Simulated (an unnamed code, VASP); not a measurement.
**LiNbO3: VASP beside the unnamed code**

```
Li Nb O
1.0
     2.57580    1.48714    4.62300
    -2.57580    1.48714    4.62300
     0.00000   -2.97428    4.62300
Li Nb O
2 2 6
Direct
  0.71828 0.71828 0.71828
  0.21828 0.21828 0.21828
  0.00052 0.00052 0.00052
  0.50052 0.50052 0.50052
  0.27998 0.64120 0.88820
  0.64120 0.88820 0.27998
  0.88820 0.27998 0.64120
  0.38820 0.14120 0.77998
  0.77998 0.38820 0.14120
  0.14120 0.77998 0.38820
```

Alike in both runs: functional PBEsol; k mesh 6 × 6 × 6; occupations gaussian, width 0.02 eV; no spin polarisation.

The unnamed code relaxed the structure, and its values are those at the end. VASP's run is a single point on that final structure, the one shown.

|  | VASP | unnamed code |
| --- | --- | --- |
| version | VASP 6.6.1 | unnamed code |
| potentials or method | VASP PAW PBE potentials, release 64 (Li_sv, Nb_sv, O) | scalar-relativistic, plane waves, PAW |
| plane-wave cutoff (eV) | 750 | 420 |
| valence electrons in the cell | 68 | 68 |

|  | VASP | unnamed code | unnamed code less VASP |
| --- | --- | --- | --- |
| gap on the k mesh at the Fermi level (eV) | 3.50 | 3.51 | +0.011 |
| least direct gap on the mesh (eV) | 3.51 | 3.52 | +0.011 |
| pressure (GPa) | -1.5 | -1.1 | +0.37 |
| rms of the force components (eV/Å) | 0.015 | 0.000 | -0.0145 |

VASP's potentials were made for PBE, not for PBEsol, and the unnamed code warns of the same on its side. The unnamed code's warnings: stress scf threshold loose.

Cost of the runs:

|  | VASP | unnamed code |
| --- | --- | --- |
| wall time | not given | 13 s |
| run on | 1 core | 8 threads |
| processor | virtual AMD Turin | Intel Xeon Platinum 8259CL (Skylake/Cascade Lake) |
| launch command | `mpirun -np 1 vasp_std > vasp.out` | `dft run input.yaml --threads 8 --pin off --max-ram 22528MiB --backend cpu --events-out ev --progress --plain --runs-dir out` |

Each time is that of a single run on a shared host, so it is rough. The unnamed code's time covers its whole relaxation, of 6 steps. The unnamed code was a development build. These times show the scale of the cost.
